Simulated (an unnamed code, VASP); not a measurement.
TiSi4Ni3: VASP beside the unnamed code

```
CELL_PARAMETERS angstrom
3.21896 1.85847 2.80105
-3.21896 1.85847 2.80105
0.00000 -3.71693 2.80105
ATOMIC_POSITIONS crystal
Ti 0.36099 0.36099 0.36099
Si 0.33403 0.85719 0.15321
Si 0.15321 0.33403 0.85719
Si 0.85719 0.15321 0.33403
Si 0.65910 0.65910 0.65910
Ni 0.64876 0.12915 0.85757
Ni 0.85757 0.64876 0.12915
Ni 0.12915 0.85757 0.64876
```

Alike in both runs: task relaxation of cell and atoms; functional PBE; k mesh 6 × 6 × 6; occupations gaussian, width 0.1 eV; no spin polarisation.

|  | VASP | unnamed code |
| --- | --- | --- |
| version | VASP 6.6.1 | unnamed code |
| potentials or method | VASP PAW PBE potentials, release 64 (Ti_sv, Si, Ni) | scalar-relativistic, plane waves, PAW |
| plane-wave cutoff (eV) | 600 | 420 |
| valence electrons in the cell | 58 | 82 |

|  | VASP | unnamed code | unnamed code less VASP |
| --- | --- | --- | --- |
| gap on the k mesh at the Fermi level, each at its own relaxed structure (eV) | none | none | - |
| relaxed volume (Å³/atom) | 12.57 | 12.57 | -0.001 |
| relaxed length of the cell vector where the two differ most in proportion (Å) | 4.657 | 4.657 | 0.0000 |

A gap of «none» marks a metal or a gap that the smearing closes. VASP's potentials hold 58 valence electrons a cell and the unnamed code's 82, so a difference there can come from the potentials and not from the codes.

How long it took:

|  | VASP | unnamed code |
| --- | --- | --- |
| wall time | not given | 81 s |
| run on | 1 core | 4 threads |
| processor | AMD EPYC 7R43 (Zen 3) | AMD EPYC (Zen 3) |
| launch command | `mpirun -np 1 vasp_std > vasp.out` | `dft run input.yaml --threads 4 --pin off --max-ram 8192MiB --backend cpu --events-out ev --progress --plain --runs-dir out` |

Each run was timed once on a shared host, so it is rough. The unnamed code's time covers its whole relaxation, of 4 steps. The unnamed code was a development build.
